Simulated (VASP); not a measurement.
Input of a VASP 6.6.1 run:

File INCAR:

```
PREC = Accurate ; ENCUT = 550
EDIFF = 1E-6 ; ISMEAR = 0
SIGMA = 0.1 ; LREAL = F
LASPH = T ; NELM = 300
ALGO = All ; ISIF = 2
LWAVE = F ; LCHARG = F
GGA = PS ; NBANDS = 18
GGA_COMPAT = F ; ISEARCH = 1
KPAR = 4
```

KPOINTS

```
regular mesh
0
Gamma
  18 18 18
```

File POSCAR:

```
TiNi
1.0
    3.0599971606      0.0000000000      0.0000000000
    0.0000000000      3.0599971606      0.0000000000
    0.0000000000      0.0000000000      2.8115340750
Ti Ni
1 1
Direct
    0.5000000000      0.5000000000      0.5000000000
    0.0000000000      0.0000000000      0.0000000000
```

Potentials or basis: VASP PAW PBE potentials, release 64 (Ti_sv, Ni).

Run with:

```console
$ cat potpaw_PBE.64/Ti_sv/POTCAR potpaw_PBE.64/Ni/POTCAR > POTCAR
$ mpirun -np 4 vasp_std > vasp.out
```

**Question.** Estimate the pressure.

**Answer.** -1.2 GPa.

**Question.** Estimate the band gap on the k mesh.

**Answer.** Zero (bands 11 and 12 overlap by 1.81 eV).

Stress tensor (GPa, compression positive):
```
-1.68  0.00  0.00
 0.00 -1.68  0.00
 0.00  0.00 -0.19
```

Caveat: the cell differs from its parent crystal (biaxial strain in the a-b plane: +3.0 %, then relaxed in part); the PAW data sets were made with another functional, which shifts forces and pressure a little. Spin polarisation is off, so any magnetic state and its effect on volume and gap are missing.

Cost: the PBEsol single point behind this (2 atoms in its input) took 61 s on 4 MPI ranks of Intel Xeon Platinum 8375C (Ice Lake). The host was shared with other jobs.
